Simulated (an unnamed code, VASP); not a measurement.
# WS2 in VASP and in the unnamed code

Contents of INCAR:

```
PREC = Accurate
ENCUT = 500
EDIFF = 1E-6
ISMEAR = 0
SIGMA = 0.01
LREAL = F
LASPH = T
NELM = 120
ALGO = Normal
ISIF = 2
LWAVE = F
LCHARG = F
GGA = PS
NBANDS = 35
GGA_COMPAT = F
```

Contents of KPOINTS:

```
Automatic mesh
0
Gamma
  8 8 2
```

The input POSCAR:

```
WS2
1.0
    3.0832467579      0.0000000000      0.0000000000
   -1.5416233789      2.6701700185      0.0000000000
    0.0000000000      0.0000000000     12.8130760810
W S
2 4
Direct
    0.3333333333      0.6666666667      0.2500000000
    0.6666666667      0.3333333333      0.7500000000
    0.3333333333      0.6666666667      0.6258066254
    0.6666666667      0.3333333333      0.1258066254
    0.3333333333      0.6666666667      0.8741933746
    0.6666666667      0.3333333333      0.3741933746
```

Input for the unnamed code:

```yaml
crystal:
  lattice:
    - [3.08324675788, 0.0, 0.0]
    - [-1.54162337894, 2.67017001846, 0.0]
    - [0.0, 0.0, 12.81307608101]
  atoms:
    - { symbol: W, position: [0.333333333333, 0.666666666667, 0.25] }
    - { symbol: W, position: [0.666666666667, 0.333333333333, 0.75] }
    - { symbol: S, position: [0.333333333333, 0.666666666667, 0.625806625381] }
    - { symbol: S, position: [0.666666666667, 0.333333333333, 0.125806625381] }
    - { symbol: S, position: [0.333333333333, 0.666666666667, 0.874193374619] }
    - { symbol: S, position: [0.666666666667, 0.333333333333, 0.374193374619] }
kpoints:
  mp_grid: { grid: [8, 8, 2] }
scf:
  occupations: { method: fixed }
  convergence: { dr2_threshold: 1.0e-10 }
hamiltonian:
  xc: pbesol
  pseudopotentials: { kind: all_electron, lapw: { basis_error: 0.0005 } }
output:
  forces: true
  stress: true
  eigenstates:
    kpoints:
      - [0.0, 0.0, 0.0]
      - [-0.347433062, 0.173716519, 2.0e-09]
      - [-0.173716543, -0.173716519, 2.0e-09]
      - [-0.173716543, 0.347433062, 2.0e-09]
      - [-0.666666667, 0.333333333, 0.0]
      - [0.0, 0.0, -0.5]
      - [-0.5, 0.0, 0.0]
      - [-0.5, 0.5, 0.0]
      - [0.0, -0.5, 0.0]
      - [-0.5, 0.0, -0.5]
      - [-0.5, 0.5, -0.5]
      - [0.0, -0.5, -0.5]
  eigenvalues: true
```

Change from the starting cell: film at in-plane strain -0.02.

Alike in both runs: task single point; functional PBEsol; k mesh 8 × 8 × 2; no spin polarisation.

```csv
,VASP,unnamed code
version,VASP 6.6.1,unnamed code
potentials or method,"VASP PAW PBE potentials, release 64 (W_sv, S), cutoff 500 eV","all-electron LAPW, scalar-relativistic"
occupations,"gaussian, width 0.01 eV",fixed
```

VASP gave:

| Item | Value |
| --- | --- |
| gap on the k mesh at the Fermi level (eV) | 1.38 |
| pressure (GPa) | 4.3 |
| traceless stress, the component that is largest in VASP (GPa) | -4.19 |
| rms of the force components (eV/Å) | 0.010 |

Q: What did the unnamed code give for the same quantities?

A: gap on the k mesh at the Fermi level (eV): 1.37; pressure (GPa): 4.2; traceless stress, the component that is largest in VASP (GPa): -4.23; rms of the force components (eV/Å): 0.000.

VASP's potentials were made for PBE, not for PBEsol. Atom by atom the forces differ by 0.010 eV/Å (rms over components). The unnamed code ran all-electron here, and VASP with PAW potentials.

Spin-orbit coupling is off throughout.

Run times:

|  | VASP | unnamed code |
| --- | --- | --- |
| wall time | not given | 79 s |
| run on | 1 core | 1 thread |
| processor | Intel Xeon Platinum 8488C (Sapphire Rapids) | Intel Xeon Platinum 8488C (Sapphire Rapids) |
| launch command | `mpirun -np 1 vasp_std > vasp.out` | `dft run input.yaml --threads 1 --pin off --max-ram 3072MiB --backend cpu --events-out ev --progress --plain --runs-dir out` |

Each run was timed once on a host shared with other jobs, which can slow it. A time includes anything else that the run computed. The unnamed code was a development build. These times show the scale of the cost.
